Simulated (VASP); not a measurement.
# Cu27H5C4N in VASP: a series of runs, part 2 of 2

VASP 6.6.1.

## 3. Single point, PBE+D3(BJ)

Contents of INCAR:

```
SYSTEM = Cu27H5C4N
PREC = Accurate
ENCUT = 520
EDIFF = 1E-7
ISMEAR = 0
SIGMA = 0.1
LREAL = Auto
LASPH = .True.
NELM = 100
ALGO = Normal
ISIF = 2
LWAVE = .False.
LCHARG = .False.
LDIPOL = .True.
IDIPOL = 3
DIPOL = 0.5 0.5 0.557
GGA = PE
IVDW = 12
NBANDS = 186
LUSENCCL = .False.
```

Contents of KPOINTS:

```
regular mesh
0
Gamma
  4 4 1
  0 0 0
```

Contents of POSCAR:

```
Cu27H5C4N
1.0
    7.6685730420      0.0000000000      0.0000000000
    3.8342865210      6.6411790651      0.0000000000
    0.0000000000      0.0000000000     22.1742424462
Cu N C H
27 1 4 5
Direct
    0.1111111111      0.1111111111      0.4058763235
    0.4444444444      0.1111111111      0.4058763235
    0.7777777778      0.1111111111      0.4058763235
    0.1111111111      0.4444444444      0.4058763235
    0.4444444444      0.4444444444      0.4058763235
    0.7777777778      0.4444444444      0.4058763235
    0.1111111111      0.7777777778      0.4058763235
    0.4444444444      0.7777777778      0.4058763235
    0.7777777778      0.7777777778      0.4058763235
   -0.1111111111      0.2222222222      0.5000000000
    0.2222222222      0.2222222222      0.5000000000
    0.5555555556      0.2222222222      0.5000000000
   -0.1111111111      0.5555555556      0.5000000000
    0.2222222222      0.5555555556      0.5000000000
    0.5555555556      0.5555555556      0.5000000000
   -0.1111111111      0.8888888889      0.5000000000
    0.2222222222      0.8888888889      0.5000000000
    0.5555555556      0.8888888889      0.5000000000
    0.0000000000      0.0000000000      0.5941236765
    0.3333333333      0.0000000000      0.5941236765
    0.6666666667      0.0000000000      0.5941236765
    0.0000000000      0.3333333333      0.5941236765
    0.3333333333      0.3333333333      0.5941236765
    0.6666666667      0.3333333333      0.5941236765
    0.0000000000      0.6666666667      0.5941236765
    0.3333333333      0.6666666667      0.5941236765
    0.6666666667      0.6666666667      0.5941236765
    0.3533461629      0.6266410075      0.7113768366
    0.2662293135      0.5007462787      0.7113768366
    0.4253997177      0.2970443287      0.7113768366
    0.6108892870      0.2970443287      0.7113768366
    0.5663577411      0.5007462787      0.7113768366
    0.2720353001      0.7892627331      0.7136317051
    0.1071612627      0.5509991556      0.7136317051
    0.4084011186      0.1654805889      0.7136317051
    0.7594516258      0.1654805889      0.7136317051
    0.6751729150      0.5509991556      0.7136317051
```

Potentials or basis: VASP PAW PBE potentials, release 64 (Cu, N, C, H).

Started as:

```
$ cat potpaw_PBE.64/Cu/POTCAR potpaw_PBE.64/N/POTCAR potpaw_PBE.64/C/POTCAR potpaw_PBE.64/H/POTCAR > POTCAR
$ mpirun -np 1 vasp_std > vasp.out
```

OUTCAR:

```text
SYSTEM = Cu27H5C4N
   PREC = Accurate
   ENCUT = 520
   EDIFF = 1E-7
   ISMEAR = 0
   LREAL = Auto
   LASPH = .True.
   NELM = 100
   ISIF = 2
   GGA = PE
   IVDW = 12
 IVDW          = 12

 ion  position               nearest neighbor table
   1  0.111  0.111  0.406-  17 2.56  11 2.56  10 2.56   4 2.56   8 2.56   6 2.56   7 2.56   2 2.56
                             3 2.56
   2  0.444  0.111  0.406-  18 2.56  11 2.56   4 2.56   5 2.56   8 2.56   1 2.56  12 2.56   9 2.56
                             3 2.56
   3  0.778  0.111  0.406-  16 2.56  12 2.56  10 2.56   6 2.56   9 2.56   7 2.56   1 2.56   5 2.56
                             2 2.56
   4  0.111  0.444  0.406-  11 2.56  13 2.56   1 2.56   2 2.56   5 2.56   6 2.56  14 2.56   9 2.56
                             7 2.56
   5  0.444  0.444  0.406-  12 2.56  14 2.56   2 2.56   4 2.56   3 2.56   7 2.56  15 2.56   8 2.56
                             6 2.56
   6  0.778  0.444  0.406-  10 2.56  15 2.56   3 2.56   1 2.56   4 2.56  13 2.56   9 2.56   8 2.56
                             5 2.56
   7  0.111  0.778  0.406-  14 2.56  16 2.56  17 2.56   3 2.56   1 2.56   8 2.56   9 2.56   5 2.56
                             4 2.56
   8  0.444  0.778  0.406-  15 2.56  17 2.56   1 2.56   2 2.56   7 2.56  18 2.56   5 2.56   6 2.56
                             9 2.56
   9  0.778  0.778  0.406-  13 2.56  18 2.56  16 2.56   3 2.56   7 2.56   2 2.56   4 2.56   6 2.56
[... 33 lines left out ...]
  26  0.333  0.667  0.594-  17 2.56  14 2.56  19 2.56  20 2.56  25 2.56  15 2.56  24 2.56  23 2.56
                            27 2.56
  27  0.667  0.667  0.594-  18 2.56  13 2.56  15 2.56  21 2.56  25 2.56  22 2.56  20 2.56  24 2.56
                            26 2.56
  28  0.353  0.627  0.711-  33 1.08  32 1.42  29 1.42
  29  0.266  0.501  0.711-  34 1.08  30 1.42  28 1.42
  30  0.425  0.297  0.711-  35 1.08  29 1.42  31 1.42
  31  0.611  0.297  0.711-  36 1.08  32 1.42  30 1.42
  32  0.566  0.501  0.711-  37 1.08  31 1.42  28 1.42
  33  0.272  0.789  0.714-  28 1.08
  34  0.107  0.551  0.714-  29 1.08
  35  0.408  0.165  0.714-  30 1.08
  36  0.759  0.165  0.714-  31 1.08
  37  0.675  0.551  0.714-  32 1.08

  LATTYP: Found a hexagonal cell.
 ALAT       =     7.6685730420
 C/A-ratio  =     2.8915734811

  Lattice vectors:

 A1 = (  -3.8342865210,  -6.6411790651,   0.0000000000)
 A2 = (   7.6685730420,   0.0000000000,   0.0000000000)
 A3 = (   0.0000000000,   0.0000000000,  22.1742424462)

Analysis of symmetry for initial positions (statically):
=====================================================================
 Subroutine PRICEL returns:
 Original cell was already a primitive cell.

 Routine SETGRP: Setting up the symmetry group for a
 hexagonal supercell.

 Subroutine GETGRP returns: Found  2 space group operations
 (whereof  1 operations were pure point group operations)
 out of a pool of 24 trial point group operations.

The static configuration has the point symmetry C_1 .
 The point group associated with its full space group is C_1h.

Analysis of symmetry for dynamics (positions and initial velocities):
=====================================================================
 Subroutine PRICEL returns:
 Original cell was already a primitive cell.

 Routine SETGRP: Setting up the symmetry group for a
 hexagonal supercell.
[... 142 lines left out ...]
   total plane-waves  NPLWV = 604800
   dimension x,y,z NGX =    60 NGY =   60 NGZ =  168
   dimension x,y,z NGXF=   120 NGYF=  120 NGZF=  336
   ions per type =              27   1   4   5
   NGX,Y,Z   is equivalent  to a cutoff of  13.01, 13.01, 12.60 a.u.
   NGXF,Y,Z  is equivalent  to a cutoff of  26.01, 26.01, 25.19 a.u.
 SYSTEM =  Cu27H5C4N
   PREC   = accura    normal or accurate (medium, high low for compatibility)
   ISTART =      0    job   : 0-new  1-cont  2-samecut
   ICHARG =      2    charge: 1-file 2-atom 10-const
   ISPIN  =      1    spin polarized calculation?
   LNONCOLLINEAR =      F non collinear calculations
   LSORBIT =      F    spin-orbit coupling
   LASPH  =      T    aspherical Exc in radial PAW
   ENCUT  =  520.0 eV  38.22 Ry    6.18 a.u.  14.26 14.26 41.23*2*pi/ulx,y,z
   NELM   =    100;   NELMIN=  2; NELMDL= -5     # of ELM steps
   EDIFF  = 0.1E-06   stopping-criterion for ELM
   LREAL  =      T    real-space projection
   EDIFFG = 0.1E-05   stopping-criterion for IOM
   NSW    =      0    number of steps for IOM
   IBRION =     -1    ionic relax: 0-MD 1-quasi-New 2-CG
   NFREE  =      0    steps in history (QN), initial steepest desc. (CG)
   ISIF   =      2    stress and relaxation
   ISYM   =      2    0-nonsym 1-usesym 2-fastsym
   POTIM  = 0.5000    time-step for ionic-motion
   TEBEG  =    0.0;   TEEND  =   0.0 temperature during run
   PSTRESS=    0.0 pullay stress
   NELECT =     323.0000    total number of electrons
   NUPDOWN=      -1.0000    fix difference up-down
   EMIN   =  10.00;   EMAX   =-10.00  energy-range for DOS
   EFERMI =   0.00;   METHOD = LEGACY
   ISMEAR =     0;   SIGMA  =   0.10  broadening in eV -4-tet -1-fermi 0-gaus
   EFERMI_NEDOS =   21; number of points for ismear=-14 and -15
   IALGO  =     38    algorithm
   IMIX   =      4    mixing-type and parameters
     AMIX     =   0.40;   BMIX     =  1.00
     AMIX_MAG =   1.60;   BMIX_MAG =  1.00
  volume/ion in A,a.u.               =      30.52       205.97
  Fermi-wavevector in a.u.,A,eV,Ry     =   1.078631  2.038317 15.829623  1.163444
  Thomas-Fermi vector in A             =   2.214575
   LORBIT       =      0    0 simple, 1 ext, 2 COOP (PROOUT), +10 PAW based schemes
   GGA     = PE    functional components
   LHFCALC =     F    Hartree Fock is set to
   AEXX    =    0.0000 exact exchange contribution
   IVDW    =    12    specifies the selected vdW correction
   LEPSILON=     F    determine dielectric tensor
   LRPA    =     F    only Hartree local field effects (RPA)
 non-spin polarized calculation
 Gauss-broadening in eV      SIGMA  =   0.10
  energy-cutoff  :      520.00
  volume of cell :     1129.30
 maximum number of plane-waves:     30427
 NGX is ok and might be reduce to    60
   NGX = 29   NGY = 29   NGZ = 83

 dipolmoment           0.000000      0.000000      0.008903 electrons x Angstroem

 number of electron     322.9999921 magnetization

 dipolmoment           0.000000      0.000000     -0.399248 electrons x Angstroem

 Free energy of the ion-electron system (eV)
  ---------------------------------------------------
  ext. energy  EPLUGINS =         0.00000000
  ---------------------------------------------------
  free energy    TOTEN  =      -154.09181368 eV

  energy without entropy =     -153.94346675  energy(sigma->0) =     -154.01764022

 E-fermi :  -0.2465     XC(G=0):  -5.0430

 val. band max:       -0.2466384340   @ k =   0.5000   0.0000   0.0000
 cond. band min:      -0.2432992975   @ k =   0.5000   0.0000   0.0000
 fundamental gap:      0.0033391365
 Fermi energy:        -0.2465135600

 k-point     1 :       0.0000    0.0000    0.0000
  band No.  band energies     occupation
      1     -21.1381      2.00000
      2     -16.3604      2.00000
      3     -14.9358      2.00000
      4     -11.7187      2.00000
      5     -11.0397      2.00000
      6     -10.7020      2.00000
[... 1221 lines left out ...]
    172       1.8143      0.00000
    173       1.9586      0.00000
 [bands above 173 left out]

------------------------ aborting loop because EDIFF is reached ----------------------------------------

 vacuum level on the upper side and lower side of the slab       (xc-potential included)        -0.759         0.606

 Edisp (eV)  -11.45592

 E8    (eV) :    -4.9963

  FORCE on cell =-STRESS in cart. coord.  units (eV):
  Direction    XX          YY          ZZ          XY          YZ          ZX
  --------------------------------------------------------------------------------------
  -------------------------------------------------------------------------------------
  Total     -19.95144   -24.06267    -6.95581     0.00000    -0.30779     0.00000
  in kB     -28.30585   -34.13862    -9.86847     0.00000    -0.43667     0.00000
  external pressure =      -24.10 kB  Pullay stress =        0.00 kB

 VOLUME and BASIS-vectors are now :
 -----------------------------------------------------------------------------
  energy-cutoff  :      520.00
  volume of cell :     1129.30
      direct lattice vectors                 reciprocal lattice vectors
     7.668573042  0.000000000  0.000000000     0.130402357 -0.075287836  0.000000000
     3.834286521  6.641179065  0.000000000     0.000000000  0.150575672  0.000000000
     0.000000000  0.000000000 22.174242446     0.000000000  0.000000000  0.045097369

 POSITION                                       TOTAL-FORCE (eV/Angst)
 -----------------------------------------------------------------------------------
      1.27810      0.73791      9.00000         0.000000     -0.012218      0.183269
      3.83429      0.73791      9.00000        -0.009421     -0.007945      0.180623
      6.39048      0.73791      9.00000         0.009421     -0.007945      0.180623
      2.55619      2.95164      9.00000        -0.004462      0.005530      0.185037
      5.11238      2.95164      9.00000         0.000000      0.005972      0.178486
      7.66857      2.95164      9.00000         0.004462      0.005530      0.185037
[... 29 lines left out ...]
      6.45841      1.09899     15.82424         0.160873     -0.024589     -0.029088
      7.29030      3.65928     15.82424        -0.056461      0.456412     -0.034254
 -----------------------------------------------------------------------------------
    total drift:                                0.000001     -0.015304      0.012402

  FREE ENERGIE OF THE ION-ELECTRON SYSTEM (eV)
  ---------------------------------------------------
  free  energy   TOTEN  =      -165.5477303123 eV

  energy  without entropy=     -165.3993833823  energy(sigma->0) =     -165.47355685

 vacuum level on the upper side and lower side of the slab         3.045         4.444
```

Run time: 8.3 min. Hardware: 1 × NVIDIA H100 80GB with 1 thread of AMD EPYC 7R13 (Zen 3), shared host; peak memory 2.4 GiB.

Results:

| Item | Value |
| --- | --- |
| Free energy | -165.5477 eV |
| Largest force | 2.336 eV/Å |
| Band gap on the k mesh | zero (an odd number of electrons rules out a gap without spin polarisation) |
| Dispersion energy per atom | -0.310 eV |

Forces on the atoms (eV/Å):
```
Cu   0.000 -0.012  0.183
Cu  -0.009 -0.008  0.181
Cu   0.009 -0.008  0.181
Cu  -0.004  0.006  0.185
Cu   0.000  0.006  0.178
Cu   0.004  0.006  0.185
Cu  -0.001  0.010  0.187
Cu   0.001  0.010  0.187
Cu   0.000  0.004  0.185
Cu  -0.032  0.008  0.001
Cu   0.032  0.008  0.001
Cu   0.000  0.020  0.050
Cu   0.000 -0.022  0.016
Cu   0.008 -0.004  0.050
Cu  -0.008 -0.004  0.050
Cu   0.016  0.010  0.008
Cu   0.000 -0.023 -0.018
Cu  -0.016  0.010  0.008
Cu   0.036 -0.020 -0.201
Cu  -0.036 -0.020 -0.201
Cu   0.000 -0.164 -0.260
Cu   0.000 -0.017 -0.226
Cu  -0.155 -0.064 -0.132
Cu   0.155 -0.064 -0.132
Cu  -0.097  0.060 -0.217
Cu   0.000  0.295 -0.494
Cu   0.097  0.060 -0.217
N    0.000 -0.082  0.503
C    1.384 -0.639  0.033
C   -0.104  1.363  0.069
C    0.104  1.363  0.069
C   -1.384 -0.639  0.033
H    0.000 -2.315 -0.318
H    0.056  0.456 -0.034
H   -0.161 -0.025 -0.029
H    0.161 -0.025 -0.029
H   -0.056  0.456 -0.034
```
